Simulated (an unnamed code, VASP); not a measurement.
# One calculation of Ca2C, two programs

Contents of POSCAR:

```
Ca2C
1.0
    0.0000000000      3.1285803947      3.1285803947
    3.1285803947      0.0000000000      3.1285803947
    3.1285803947      3.1285803947      0.0000000000
C Ca
1 2
Direct
    0.0000000000      0.0000000000      0.0000000000
    0.2500000000      0.2500000000      0.2500000000
    0.7500000000      0.7500000000      0.7500000000
```

The input INCAR.step1:

```
ALGO = Normal
EDIFF = 1E-5
ENCUT = 520
GGA = PE
GGA_COMPAT = F
ISIF = 2
ISMEAR = 0
LASPH = T
LCHARG = F
LREAL = F
LWAVE = T
NBANDS = 19
NELM = 120
PREC = Accurate
SIGMA = 0.01
```

INCAR.step2

```
AEXX = 0.35
ALGO = Normal
EDIFF = 1E-6
ENCUT = 520
GGA = PE
GGA_COMPAT = F
HFSCREEN = 0.5
ISIF = 2
ISMEAR = 0
ISTART = 1
LASPH = T
LCHARG = F
LHFCALC = T
LREAL = F
LWAVE = F
NBANDS = 19
NELM = 120
PREC = Accurate
PRECFOCK = Normal
SIGMA = 0.01
```

KPOINTS

```
k-points
0
Gamma
  4 4 4
```

Input for the unnamed code:

```yaml
crystal:
  lattice:
    - [0.0, 3.1285803947, 3.1285803947]
    - [3.1285803947, 0.0, 3.1285803947]
    - [3.1285803947, 3.1285803947, 0.0]
  atoms:
    - { symbol: C, position: [0.0, 0.0, 0.0] }
    - { symbol: Ca, position: [0.25, 0.25, 0.25] }
    - { symbol: Ca, position: [0.75, 0.75, 0.75] }
kpoints:
  mp_grid: { grid: [4, 4, 4] }
hamiltonian:
  xc: { exchange: pbe, correlation: pbe, exx: { coeff: 0.35, omega: 0.5 } }
scf:
  occupations: { method: fixed }
  n_extra_bands: 4
output:
  forces: true
  stress: true
  eigenvalues: true
```

Alike in both runs: task single point; functional PBE-based screened hybrid with a share of 0.35 of exact exchange and HFSCREEN = 0.5; k mesh 4 × 4 × 4; no spin polarisation.

|  | VASP | unnamed code |
| --- | --- | --- |
| version | VASP 6.6.1 | unnamed code |
| potentials or method | VASP PAW PBE potentials, release 64 (C, Ca_sv) | plane waves |
| plane-wave cutoff (eV) | 520 | 420 |
| occupations | gaussian, width 0.01 eV | fixed |
| valence electrons in the cell | 24 | 24 |

|  | VASP | unnamed code | unnamed code less VASP |
| --- | --- | --- | --- |
| gap on the k mesh at the Fermi level (eV) | 0.56 | 0.57 | +0.006 |
| pressure (GPa) | 0.7 | 0.5 | -0.24 |

VASP's potentials were made for PBE, not for PBE-based screened hybrid. The unnamed code's warnings: stress exchange threshold loose, stress scf threshold loose.

The k mesh is coarse, so the values compare programs but aren't converged.

Time and hardware:

- unnamed code: 7.5 s of wall time on 4 threads of an Arm Neoverse N1, started by `dft run input.yaml --threads 4 --pin off --max-ram 3686MiB --backend cpu --events-out ev --progress --plain --runs-dir out`.

Each run was timed once on a host shared with other jobs, which can slow it. A run may also have computed things that aren't shown. The unnamed code was a development build.
